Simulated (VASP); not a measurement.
B3As4, 7 atoms in the cell. The typed cell holds 7 atoms: a = 4.774 Å, b = 4.770 Å, c = 4.775 Å, α = 90.00°, β = 89.99°, γ = 89.98°. 

| Quantity | Value |
| --- | --- |
| Program | VASP 6.6.1 |
| Task | single point |
| Functional | PBE |
| Potentials or basis | VASP PAW PBE potentials, release 64 (B, As) |
| Cutoff | 500 eV |
| k mesh | 4 × 4 × 4 |
| Occupations | gaussian, width 0.2 eV |
| Spin | no spin polarisation |
| Dipole correction | no |
| Further INCAR settings | ALGO = Normal; EDIFF = 1e-06; NBANDS = 24 |

Potentials or basis: VASP PAW PBE potentials, release 64 (B, As).

Command:

```sh
$ cat potpaw_PBE.64/B/POTCAR potpaw_PBE.64/As/POTCAR > POTCAR
$ mpirun -np 1 vasp_std > vasp.out
```

Hardware: 1 thread of Intel Xeon 8481C, with other jobs on the host.

Question: Estimate the wall time of this run.

Answer: Wall time 62 s on 1 thread of Intel Xeon 8481C (shared host), peak memory 0.24 GiB. Counts: scf iterations 13, k points 36.
